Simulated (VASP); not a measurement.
Write the native input for VASP 6.6.1 that does the following.

| Item | Value |
| --- | --- |
| Task | single point |
| Functional | r2SCAN |
| Potentials or basis | VASP PAW PBE potentials, release 64 (F, S, K_sv) |
| Cutoff | 520 eV |
| k mesh | 4 × 4 × 4 |
| Occupations | gaussian, width 0.01 eV |
| Spin | no spin polarisation |
| Dipole correction | no |
| Further INCAR settings | ALGO = Normal; EDIFF = 1e-07; NBANDS = 28 |

Crystal: K3SF.

```
F S K
1.0
     6.04815    0.00000    0.00000
     0.00000    6.04815    0.00000
     0.00000    0.00000    6.04815
F S K
1 1 3
Direct
  0.00000 0.00000 0.00000
  0.50000 0.50000 0.50000
  0.50000 0.50000 0.00000
  0.50000 0.00000 0.50000
  0.00000 0.50000 0.50000
```

These files were run (other wordings do the same):

POSCAR

```
K3SF
1.0
    6.0481495933      0.0000000000      0.0000000000
    0.0000000000      6.0481495933      0.0000000000
    0.0000000000      0.0000000000      6.0481495933
F S K
1 1 3
Direct
    0.0000000000      0.0000000000      0.0000000000
    0.5000000000      0.5000000000      0.5000000000
    0.5000000000      0.5000000000      0.0000000000
    0.5000000000      0.0000000000      0.5000000000
    0.0000000000      0.5000000000      0.5000000000
```

INCAR.step1

```
SYSTEM = K3SF
ALGO     = Normal         ! electronic algorithm
EDIFF    = 1E-4           ! SCF threshold, eV
ENCUT    = 520            ! plane-wave cutoff, eV
GGA      = PE             ! functional
ISMEAR   = 0              ! smearing method
LASPH    = .True.         ! aspherical terms in the spheres
LCHARG   = .False.        ! write CHGCAR
LREAL    = .False.        ! projectors in reciprocal space
LWAVE    = .True.         ! write WAVECAR
NBANDS   = 28             ! bands
NELM     = 60             ! most SCF steps
PREC     = Accurate       ! precision mode
SIGMA    = 0.01           ! smearing width, eV
```

INCAR.step2

```
SYSTEM = K3SF
ALGO     = Normal         ! electronic algorithm
EDIFF    = 1E-7           ! SCF threshold, eV
ENCUT    = 520            ! plane-wave cutoff, eV
ISIF     = 2              ! what is computed and relaxed
ISMEAR   = 0              ! smearing method
ISTART   = 1            
LASPH    = .True.         ! aspherical terms in the spheres
LCHARG   = .True.         ! write CHGCAR
LELF     = .True.         ! ELF
LMIXTAU  = .True.       
LREAL    = .False.        ! projectors in reciprocal space
LVHAR    = .True.       
LWAVE    = .False.        ! write WAVECAR
METAGGA  = R2SCAN         ! meta-GGA
NBANDS   = 28             ! bands
NELM     = 60             ! most SCF steps
PREC     = Accurate       ! precision mode
SIGMA    = 0.01           ! smearing width, eV
```

KPOINTS

```
k-points
0
Gamma
  4 4 4
  0 0 0
```

Potentials or basis: VASP PAW PBE potentials, release 64 (F, S, K_sv).

Launch:

```sh
$ cat potpaw_PBE.64/F/POTCAR potpaw_PBE.64/S/POTCAR potpaw_PBE.64/K_sv/POTCAR > POTCAR
$ cp INCAR.step1 INCAR
$ mpirun -np 1 vasp_std > vasp.out
$ cp INCAR.step2 INCAR
$ mpirun -np 1 vasp_std > vasp.out
```

It gave:

- Pressure: -0.7 GPa
- Band gap on the k mesh: 2.32 eV

Caveat: the PAW data sets were made with another functional, which shifts forces and pressure a little.

Wall time 4.1 min on 1 thread of Intel Xeon 8481C, on a shared host, peak memory 0.4 GiB.
